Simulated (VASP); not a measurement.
Wanted: the native input for a VASP 6.6.1 run.

- Task: single point
- Functional: PBEsol
- Dispersion: D3(BJ)
- Potentials or basis: VASP PAW PBE potentials, release 64 (Te, W_sv)
- Cutoff: 400 eV
- k mesh: 12 × 12 × 1
- Occupations: gaussian, width 0.04 eV
- Spin: no spin polarisation
- Dipole correction: yes
- Further INCAR settings: ALGO = Normal; EDIFF = 1e-06; NBANDS = 20; NELMDL = -8

The structure of Te2W lies in POSCAR:

```
Te2W
1.0
    3.4500125754      0.0000000000      0.0000000000
   -1.7250062877      2.9877985336      0.0000000000
    0.0000000000      0.0000000000     25.3200000000
Te W
2 1
Direct
    0.6666666667      0.3333333333      0.3023061857
    0.6666666667      0.3333333333      0.4462453670
    0.3333333333      0.6666666667      0.3742449946
```

These files were run (other wordings do the same):

INCAR

```
ALGO     = Normal         # electronic algorithm
DIPOL    = 0.5 0.5 0.374
EDIFF    = 1E-6           # SCF threshold, eV
ENCUT    = 400            # plane-wave cutoff, eV
GGA      = PS             # functional
GGA_COMPAT= F            
IDIPOL   = 3            
ISIF     = 2              # what is computed and relaxed
ISMEAR   = 0              # smearing method
IVDW     = 12             # dispersion correction
LASPH    = T              # aspherical terms in the spheres
LCHARG   = F              # write CHGCAR
LDIPOL   = T            
LREAL    = F              # projectors in reciprocal space
LWAVE    = F              # write WAVECAR
NBANDS   = 20             # bands
NELM     = 120            # most SCF steps
NELMDL   = -8           
PREC     = Accurate       # precision mode
SIGMA    = 0.04           # smearing width, eV
```

KPOINTS

```
k-points
0
Gamma
  12 12 1
```

Potentials or basis: VASP PAW PBE potentials, release 64 (Te, W_sv).

Run with:

```console
$ cat potpaw_PBE.64/Te/POTCAR potpaw_PBE.64/W_sv/POTCAR > POTCAR
$ mpirun -np 1 vasp_std > vasp.out
```

Results of the run:

* Largest force: 0.075 eV/Å
* Band gap on the k mesh: 1.33 eV (least direct gap 1.35 eV)
* Dispersion energy per atom: -0.361 eV

Caveat: the PAW data sets were made with another functional, which shifts forces and pressure a little; spin-orbit coupling is left out, which moves the levels of the heavy elements.

Wall time 88 s on 1 thread of Intel Xeon 8481C, with other jobs on the host, peak memory 0.32 GiB.
